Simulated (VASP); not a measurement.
TiN, 2 atoms in the cell. It takes space group Fm-3m (No. 225, cubic). The conventional cell has a = 4.366 Å, b = 4.366 Å, c = 4.366 Å, α = 90.00°, β = 90.00°, γ = 90.00°. Within 2.9 Å of Ti (site symmetry m-3m) lie 6 N at 2.18 Å. Within 2.9 Å of N (site symmetry m-3m) lie 6 Ti at 2.18 Å. 

- Program: VASP 6.6.1
- Task: single point
- Functional: PBEsol
- Potentials or basis: VASP PAW PBE potentials, release 64 (Ti_sv, N)
- Cutoff: 520 eV
- k mesh: 20 × 20 × 20
- Occupations: gaussian, width 0.15 eV
- Spin: collinear spin
- Starting moments: [1.0, 0.0] μB
- Fixed moment: 1 μB
- Dipole correction: no
- Further INCAR settings: ALGO = Normal; EDIFF = 1e-06; NBANDS = 20

Potentials or basis: VASP PAW PBE potentials, release 64 (Ti_sv, N).

Launch:

```sh
$ cat potpaw_PBE.64/Ti_sv/POTCAR potpaw_PBE.64/N/POTCAR > POTCAR
$ mpirun -np 1 vasp_std > vasp.out
```

Hardware: 1 thread of AMD EPYC 9R45 96-Core Processor (Zen 5), with other jobs on the host.

How long does it take, and how much memory?

Wall time 2.4 min on 1 thread of AMD EPYC 9R45 96-Core Processor (Zen 5), with other jobs on the host, peak memory 0.24 GiB. Counts: scf iterations 15, k points 256.
